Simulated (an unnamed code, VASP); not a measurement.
**Mo5W: VASP beside the unnamed code**

```
CELL_PARAMETERS angstrom
1.58253 -2.23948 0.00000
1.58253 2.23948 0.00000
0.00000 0.00000 13.42621
ATOMIC_POSITIONS crystal
Mo 0.00000 0.00000 0.83263
Mo 0.50000 0.50000 0.66624
Mo 0.00000 0.00000 0.50000
Mo 0.50000 0.50000 0.33376
Mo 0.00000 0.00000 0.16737
W 0.50000 0.50000 0.00000
```

Alike in both runs: functional PBE; k mesh 14 × 14 × 4; occupations gaussian, width 0.1 eV; no spin polarisation.

The unnamed code relaxed the structure, and its values are those at the end. VASP's run is a single point on that final structure, the one shown.

```csv
,VASP,unnamed code
version,VASP 6.6.1,unnamed code
potentials or method,"VASP PAW PBE potentials, release 64 (Mo_sv, W_sv)","scalar-relativistic, plane waves, PAW"
plane-wave cutoff (eV),520,420
valence electrons in the cell,84,84
```

```tsv
	VASP	unnamed code	unnamed code less VASP
gap on the k mesh at the Fermi level (eV)	none	none	-
pressure (GPa)	0.5	0.0	-0.50
```

A gap of «none» marks a metal or a gap that the smearing closes.

Neither program's run includes spin-orbit coupling.

Cost of the runs:

|  | VASP | unnamed code |
| --- | --- | --- |
| wall time | not given | 31 s |
| run on | 1 core | 4 threads |
| processor | Intel Xeon Platinum 8488C (Sapphire Rapids) | Intel Xeon Platinum 8488C (Sapphire Rapids) |
| launch command | `mpirun -np 1 vasp_std > vasp.out` | `dft run input.yaml --threads 4 --pin off --max-ram 8192MiB --backend cpu --events-out ev --progress --plain --runs-dir out` |

Each run was timed once on a host shared with other jobs, which can slow it. The unnamed code's time covers its whole relaxation, of 2 steps. The unnamed code was a development build. These times show the scale of the cost.
